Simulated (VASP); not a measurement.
Wanted: the native input for a VASP 6.6.1 run.

- Task: relaxation of cell and atoms
- Functional: PBE
- Potentials or basis: VASP PAW PBE potentials, release 64 (Al, Si, I)
- Cutoff: 500 eV
- k mesh: 3 × 3 × 3
- Occupations: gaussian, width 0.15 eV
- Spin: no spin polarisation
- Dipole correction: no
- Further INCAR settings: ALGO = Normal; EDIFF = 1e-07; IBRION = 2; EDIFFG = -0.08; NSW = 36; ISIF = 3

The structure of Al3Si2I lies in POSCAR:

```
Al3Si2I
1.0
   -2.8507552000      2.8507552000      4.5403666600
    2.8507552000     -2.8507552000      4.5403666600
    2.8507552000      2.8507552000     -4.5403666600
Al Si I
3 2 1
Direct
    0.7500000000      0.2500000000      0.5000000000
    0.9076484900      0.9076484900      0.0000000000
    0.0923515100      0.0923515100      0.0000000000
    0.3339711300      0.3339711300      0.0000000000
    0.6660288700      0.6660288700      0.0000000000
    0.5000000000      0.5000000000      0.0000000000
```

The cell was generated, and may not be a known phase.

The input as run:

INCAR

```
ALGO = Normal ; EDIFF = 1E-7
EDIFFG = -0.08 ; ENCUT = 500
GGA = PE ; GGA_COMPAT = False
IBRION = 2 ; ISIF = 3
ISMEAR = 0 ; LASPH = True
LCHARG = False ; LREAL = False
LWAVE = False ; NELM = 120
NELMIN = 4 ; NSW = 36
PREC = Accurate ; SIGMA = 0.15
```

KPOINTS

```
k-points
0
Gamma
  3 3 3
```

Potentials or basis: VASP PAW PBE potentials, release 64 (Al, Si, I).

The run is started by

```console
$ cat potpaw_PBE.64/Al/POTCAR potpaw_PBE.64/Si/POTCAR potpaw_PBE.64/I/POTCAR > POTCAR
$ mpirun -np 1 vasp_std > vasp.out
```

Results of the run:

- Relaxed volume: 32.07 Å³/atom
- Relaxed cell: a = 9.878 Å, b = 9.878 Å, c = 9.878 Å, α = 153.44°, β = 153.44°, γ = 37.91°
- Space group after relaxing (to 0.1 Å): I-4m2 (No. 119)
- Pressure after relaxing: 0.0 GPa
- Largest force after relaxing: 0.033 eV/Å
- Band gap on the k mesh: zero (bands 12 and 13 overlap by 1.15 eV)

Caveat: the k points lie up to 0.47 Å⁻¹ apart in the final cell, too coarse for converged energies and pressures of a metal; the volume moved by over 15 % at a fixed basis, so the end points are rough; spin-orbit coupling is left out, which moves the levels of the heavy elements; the relaxation stopped at a loose force limit of 0.08 eV/Å, so its end isn't a converged minimum.

It took 12 min on 1 thread of Intel Xeon 8481C (shared host), peak memory 0.34 GiB.
